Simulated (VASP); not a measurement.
Input of a VASP 6.6.1 run:

INCAR

```
SYSTEM = Co
PREC = Accurate
ENCUT = 520
EDIFF = 1E-7
ISMEAR = -1
SIGMA = 0.1
LREAL = .FALSE.
LASPH = .TRUE.
NELM = 100
ALGO = Normal
ISIF = 2
LWAVE = .FALSE.
LCHARG = .FALSE.
GGA = RE
NBANDS = 16
```

Contents of KPOINTS:

```
regular mesh
0
G
  11 11 11
  0 0 0
```

Contents of POSCAR:

```
Co
1.0
    0.0000000000      2.4797380452      2.4797380452
    2.4797380452      0.0000000000      2.4797380452
    2.4797380452      2.4797380452      0.0000000000
Co
2
Direct
    0.1250000000      0.1250000000      0.1250000000
    0.8750000000      0.8750000000      0.8750000000
```

Potentials or basis: VASP PAW PBE potentials, release 64 (Co).

The run is started by

```sh
$ cat potpaw_PBE.64/Co/POTCAR > POTCAR
$ mpirun -np 1 vasp_std > vasp.out
```

Q: Predict the pressure.

A: -0.8 GPa.

Q: Estimate the band gap on the k mesh.

A: Zero (band 9 reaches 6.56 eV, above the bottom of band 10 at 5.90 eV).

Caveat: the PAW data sets were made with another functional, which shifts forces and pressure a little; the run has no spin polarisation. Spin polarisation is off, so any magnetic state and its effect on volume and gap are missing.

Timing: the revPBE single point behind this (2 atoms in its input) needed 19 s on one MPI rank of AMD EPYC 9R45 (Zen 5). The host was shared with other jobs.
